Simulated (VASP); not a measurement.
# KBr: single point with LDA

KBr:

```
CELL_PARAMETERS angstrom
4.04350 0.00000 0.00000
0.00000 4.04350 0.00000
0.00000 0.00000 4.04350
ATOMIC_POSITIONS crystal
K 0.00000 0.00000 0.00000
Br 0.50000 0.50000 0.50000
```

```json
{"Program": "VASP 6.6.1", "Task": "single point", "Functional": "LDA", "Potentials or basis": "VASP PAW LDA potentials, release 64 (K_sv, Br)", "Cutoff": "500 eV", "k mesh": "4 × 4 × 4", "Occupations": "gaussian, width 0.01 eV", "Spin": "no spin polarisation"}
```

* Pressure: -2.6 GPa
* Band gap on the k mesh: 3.48 eV (least direct gap 3.75 eV)

Levels at points of the mesh, in eV from the valence-band top:
| k point | band 4 | band 5 | band 6 | band 7 | band 8 | band 9 | band 10 | band 11 | band 12 | band 13 |
| --- | --- | --- | --- | --- | --- | --- | --- | --- | --- | --- |
| (0.00, 0.00, 0.00) | -11.94 | -11.94 | -0.27 | -0.27 | -0.27 | 3.48 | 5.57 | 5.57 | 9.50 | 9.50 |
| (0.50, 0.00, 0.00) | -11.92 | -11.78 | -2.03 | -0.24 | -0.24 | 6.14 | 6.89 | 7.35 | 8.70 | 9.47 |
| (0.50, 0.50, 0.00) | -12.09 | -11.90 | -1.42 | -1.42 | 0.00 | 4.90 | 6.23 | 7.84 | 7.84 | 9.91 |
| (0.50, 0.50, 0.50) | -12.06 | -12.06 | -1.47 | -1.47 | -1.47 | 7.10 | 7.10 | 7.10 | 9.19 | 9.19 |

Run time: 18 s on 1 thread of AMD EPYC 7R43 64-Core Processor (Zen 3), on a shared host, peak memory 0.11 GiB.

A k mesh can miss the band edges.
